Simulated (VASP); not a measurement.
# Pr3BeSb (Pm-3m) in VASP: single point with PBE

Aim: the single point of Pr3BeSb with PBE.

Everything below comes from runs of VASP 6.6.1. Logs are shortened: lines on timing, memory, paths and dates and some standing lists are left out, and cuts for length are marked.

**1. The cell of the first run**

The structure is cubic, space group Pm-3m (No. 221). Conventional cell: a = 4.916 Å, b = 4.916 Å, c = 4.916 Å, α = 90.00°, β = 90.00°, γ = 90.00°. Within 3.2 Å of Pr (site symmetry 4/mmm) lie 2 Be at 2.46 Å. Within 3.2 Å of Be (site symmetry m-3m) lie 6 Pr at 2.46 Å. Sb (site symmetry m-3m) has 12 Pr at 3.48 Å and 8 Be at 4.26 Å within 4.6 Å.

The cell was generated, and may not be a known phase.

**2. Single point, PBE**

File INCAR:

```
ALGO = All ; EDIFF = 1E-6
ENCUT = 690 ; GGA = PE
GGA_COMPAT = F ; ISEARCH = 1
ISIF = 2 ; ISMEAR = 0
KPAR = 4 ; LASPH = T
LCHARG = F ; LMAXMIX = 6
LREAL = F ; LWAVE = F
NBANDS = 31 ; NELM = 300
PREC = Accurate ; SIGMA = 0.1
```

File KPOINTS:

```
k-points
0
Gamma
  4 4 4
```

File POSCAR:

```
Pr3BeSb
1.0
    4.9158566000      0.0000000000      0.0000000000
    0.0000000000      4.9158566000      0.0000000000
    0.0000000000      0.0000000000      4.9158566000
Pr Be Sb
3 1 1
Direct
    0.5000000000      0.0000000000      0.0000000000
    0.0000000000      0.5000000000      0.0000000000
    0.0000000000      0.0000000000      0.5000000000
    0.0000000000      0.0000000000      0.0000000000
    0.5000000000      0.5000000000      0.5000000000
```

Potentials or basis: VASP PAW PBE potentials, release 64 (Pr, Be, Sb).

On the command line:

```bash
cat potpaw_PBE.64/Pr/POTCAR potpaw_PBE.64/Be/POTCAR potpaw_PBE.64/Sb/POTCAR > POTCAR
mpirun -np 4 vasp_std > vasp.out
```

OUTCAR:

```text
EDIFF = 1E-6
   ENCUT = 690
   GGA = PE
   ISIF = 2
   ISMEAR = 0
   LASPH = T
   LREAL = F
   NELM = 300
   PREC = Accurate

 ion  position               nearest neighbor table
   1  0.500  0.000  0.000-   4 2.46   4 2.46   2 3.48   5 3.48   3 3.48   5 3.48   2 3.48   5 3.48
                             5 3.48   2 3.48   3 3.48   3 3.48   3 3.48   2 3.48
   2  0.000  0.500  0.000-   4 2.46   4 2.46   1 3.48   5 3.48   3 3.48   5 3.48   1 3.48   3 3.48
                             3 3.48   3 3.48   1 3.48   5 3.48   5 3.48   1 3.48
   3  0.000  0.000  0.500-   4 2.46   4 2.46   1 3.48   5 3.48   1 3.48   2 3.48   2 3.48   2 3.48
                             5 3.48   2 3.48   1 3.48   5 3.48   1 3.48   5 3.48
   4  0.000  0.000  0.000-   1 2.46   2 2.46   3 2.46   3 2.46   2 2.46   1 2.46
   5  0.500  0.500  0.500-   1 3.48   2 3.48   3 3.48   1 3.48   2 3.48   1 3.48   3 3.48   1 3.48
                             2 3.48   3 3.48   2 3.48   3 3.48

  LATTYP: Found a simple cubic cell.
 ALAT       =     4.9158566000

  Lattice vectors:

 A1 = (   4.9158566000,   0.0000000000,   0.0000000000)
 A2 = (   0.0000000000,   4.9158566000,   0.0000000000)
 A3 = (   0.0000000000,   0.0000000000,   4.9158566000)

Analysis of symmetry for initial positions (statically):
=====================================================================
 Subroutine PRICEL returns:
 Original cell was already a primitive cell.

 Routine SETGRP: Setting up the symmetry group for a
 simple cubic supercell.

 Subroutine GETGRP returns: Found 48 space group operations
 (whereof 48 operations were pure point group operations)
 out of a pool of 48 trial point group operations.

The static configuration has the point symmetry O_h .

Analysis of symmetry for dynamics (positions and initial velocities):
=====================================================================
 Subroutine PRICEL returns:
 Original cell was already a primitive cell.

 Routine SETGRP: Setting up the symmetry group for a
 simple cubic supercell.

 Subroutine GETGRP returns: Found 48 space group operations
 (whereof 48 operations were pure point group operations)
 out of a pool of 48 trial point group operations.

The dynamic configuration has the point symmetry O_h .

 Subroutine INISYM returns: Found 48 space group operations
 (whereof 48 operations are pure point group operations),
 and found     1 'primitive' translations

[... 80 lines left out ...]
   LNONCOLLINEAR =      F non collinear calculations
   LSORBIT =      F    spin-orbit coupling
   LASPH  =      T    aspherical Exc in radial PAW
   ENCUT  =  690.0 eV  50.71 Ry    7.12 a.u.  10.53 10.53 10.53*2*pi/ulx,y,z
   NELM   =    300;   NELMIN=  2; NELMDL= -5     # of ELM steps
   EDIFF  = 0.1E-05   stopping-criterion for ELM
   LREAL  =      F    real-space projection
[... 7 lines left out ...]
   TEBEG  =    0.0;   TEEND  =   0.0 temperature during run
   PSTRESS=    0.0 pullay stress
   NELECT =      46.0000    total number of electrons
   NUPDOWN=      -1.0000    fix difference up-down
   EMIN   =  10.00;   EMAX   =-10.00  energy-range for DOS
   EFERMI =   0.00;   METHOD = LEGACY
   ISMEAR =     0;   SIGMA  =   0.10  broadening in eV -4-tet -1-fermi 0-gaus
   EFERMI_NEDOS =   21; number of points for ismear=-14 and -15
   IALGO  =     58    algorithm
   IMIX   =      4    mixing-type and parameters
     AMIX     =   0.40;   BMIX     =  1.00
     AMIX_MAG =   1.60;   BMIX_MAG =  1.00
  volume/ion in A,a.u.               =      23.76       160.33
  Fermi-wavevector in a.u.,A,eV,Ry     =   1.193241  2.254899 19.372309  1.423825
  Thomas-Fermi vector in A             =   2.329260
   LORBIT       =      0    0 simple, 1 ext, 2 COOP (PROOUT), +10 PAW based schemes
   GGA     = PE    functional components
   LHFCALC =     F    Hartree Fock is set to
   AEXX    =    0.0000 exact exchange contribution
   IVDW    =     0    specifies the selected vdW correction
   LEPSILON=     F    determine dielectric tensor
   LRPA    =     F    only Hartree local field effects (RPA)
 non-spin polarized calculation
 Gauss-broadening in eV      SIGMA  =   0.10
  energy-cutoff  :      690.00
  volume of cell :      118.79
 maximum number of plane-waves:      4945
   NGX = 21   NGY = 21   NGZ = 21

 number of electron      46.0000004 magnetization

 Free energy of the ion-electron system (eV)
  ---------------------------------------------------
  ext. energy  EPLUGINS =         0.00000000
  ---------------------------------------------------
  free energy    TOTEN  =       -23.64512159 eV

  energy without entropy =      -23.53586559  energy(sigma->0) =      -23.59049359

 E-fermi :   7.7003     XC(G=0): -10.6928

 val. band max:        7.6878438914   @ k =   0.5000   0.0000   0.0000
 cond. band min:       7.7078331196   @ k =   0.5000   0.2500   0.0000
 fundamental gap:      0.0199892282
 Fermi energy:         7.7002816268

 k-point     1 :       0.0000    0.0000    0.0000
  band No.  band energies     occupation
      1     -27.9878      2.00000
      2     -27.6828      2.00000
      3     -27.6828      2.00000
      4     -10.7047      2.00000
      5     -10.7047      2.00000
      6     -10.7047      2.00000
[... 329 lines left out ...]
     30       8.0321      0.00000
     31       8.0665      0.00000

------------------------ aborting loop because EDIFF is reached ----------------------------------------

  FORCE on cell =-STRESS in cart. coord.  units (eV):
  Direction    XX          YY          ZZ          XY          YZ          ZX
  --------------------------------------------------------------------------------------
  -------------------------------------------------------------------------------------
  Total        2.2220771      2.2220771      2.2220771      0.0000000     -0.0000000      0.0000000
  in kB       29.9689882     29.9689882     29.9689882      0.0000000     -0.0000000      0.0000000
  external PRESSURE =      29.9689882 kB  Pullay stress =       0.0000000 kB

 VOLUME and BASIS-vectors are now :
 -----------------------------------------------------------------------------
  energy-cutoff  :      690.00
  volume of cell :      118.79
      direct lattice vectors                 reciprocal lattice vectors
     4.915856600  0.000000000  0.000000000     0.203423346  0.000000000  0.000000000
     0.000000000  4.915856600  0.000000000     0.000000000  0.203423346  0.000000000
     0.000000000  0.000000000  4.915856600     0.000000000  0.000000000  0.203423346

 POSITION                                       TOTAL-FORCE (eV/Angst)
 -----------------------------------------------------------------------------------
      2.45793      0.00000      0.00000         0.000000      0.000000      0.000000
      0.00000      2.45793      0.00000         0.000000      0.000000      0.000000
      0.00000      0.00000      2.45793         0.000000      0.000000      0.000000
      0.00000      0.00000      0.00000         0.000000      0.000000      0.000000
      2.45793      2.45793      2.45793         0.000000      0.000000      0.000000
 -----------------------------------------------------------------------------------
    total drift:                                0.000000      0.000000     -0.000000

  FREE ENERGIE OF THE ION-ELECTRON SYSTEM (eV)
  ---------------------------------------------------
  free  energy   TOTEN  =       -23.6451215895 eV

  energy  without entropy=      -23.5358496964  energy(sigma->0) =      -23.59048564
```

OSZICAR:

```text
N       E                     dE             d eps       ncg     rms           ort
DAV:   1     0.674807737263E+03    0.67481E+03   -0.20322E+04   310   0.402E+03
DAV:   2     0.121657757206E+03   -0.55315E+03   -0.54077E+03   310   0.548E+02
DAV:   3    -0.766965309679E+01   -0.12933E+03   -0.12492E+03   310   0.359E+02
[... 13 lines left out ...]
CGA: 128    -0.236451150020E+02   -0.34185E-05   -0.33953E-05   310   0.456E-05   0.164E-06
SDA: 129    -0.236451172302E+02   -0.22281E-05   -0.22359E-05   310   0.793E-05  -0.220E-06
CGA: 130    -0.236451182344E+02   -0.10043E-05   -0.11456E-05   310   0.256E-05   0.470E-06
CGA: 131    -0.236451196016E+02   -0.13671E-05   -0.13726E-05   310   0.229E-05  -0.582E-07
CGA: 132    -0.236451208521E+02   -0.12506E-05   -0.12635E-05   310   0.313E-05  -0.101E-06
CGA: 133    -0.236451215895E+02   -0.73733E-06   -0.80206E-06   310   0.263E-05   0.378E-06
   1 F= -.23645122E+02 E0= -.23590486E+02  d E =-.109272E+00
```

It took 3.2 min on 4 MPI ranks of Intel Xeon Platinum 8488C (Sapphire Rapids), shared host; peak memory 0.33 GiB.

What came out:

```yaml
Free_energy: -23.6451 eV
Pressure: 3.0 GPa
Band_gap_on_the_k_mesh: zero (bands 23 and 24 overlap by 0.13 eV)
```

Caveat: spin-orbit coupling is left out, which moves the levels of the heavy elements; semilocal functionals describe open f shells poorly, which spoils levels, moments and volumes. Spin polarisation is off, so any magnetic state and its effect on volume and gap are missing.
